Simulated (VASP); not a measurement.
Here is a VASP 6.6.1 calculation.

INCAR

```
SYSTEM = MgI2
ALGO = Normal ; DIPOL = 0.5 0.5 0.417
EDIFF = 1E-6 ; ENCUT = 520
GGA = PS ; GGA_COMPAT = .False.
IDIPOL = 3 ; ISIF = 2
ISMEAR = 0 ; IVDW = 13
LASPH = .True. ; LCHARG = .False.
LDIPOL = .True. ; LREAL = .False.
LWAVE = .False. ; NBANDS = 15
NELM = 120 ; NELMDL = -8
PREC = Accurate ; SIGMA = 0.04
```

KPOINTS

```
k-points
0
Gamma
  9 9 1
  0 0 0
```

The input POSCAR:

```
MgI2
1.0
    4.2554203216      0.0000000000      0.0000000000
   -2.1277101608      3.6853021023      0.0000000000
    0.0000000000      0.0000000000     21.6000000000
I Mg
2 1
Direct
    0.3333333333      0.6666666667      0.3427874048
    0.6666669698      0.3333335080      0.4921548858
    0.0000001002      0.0000003681      0.4175508002
```

Potentials or basis: VASP PAW PBE potentials, release 64 (I, Mg).

Launch:

```console
$ cat potpaw_PBE.64/I/POTCAR potpaw_PBE.64/Mg/POTCAR > POTCAR
$ mpirun -np 1 vasp_std > vasp.out
```

Task: Estimate the dispersion energy per atom.

Result: -0.110 eV.

Task: Estimate the band gap on the k mesh.

Result: 3.74 eV (least direct gap 3.96 eV).

Task: Predict the largest force.

Result: 0.014 eV/Å.

Forces on the atoms (eV/Å):
```
I    0.000  0.000 -0.003
I    0.000  0.000  0.014
Mg   0.000  0.000 -0.010
```

Caveat: the PAW data sets were made with another functional, which shifts forces and pressure a little; spin-orbit coupling is left out, which moves the levels of the heavy elements.

The PBEsol+D4 single point behind this (3 atoms in its input) took 85 s (wall time) on one MPI rank of Intel Xeon (Emerald Rapids). The host was shared with other jobs.
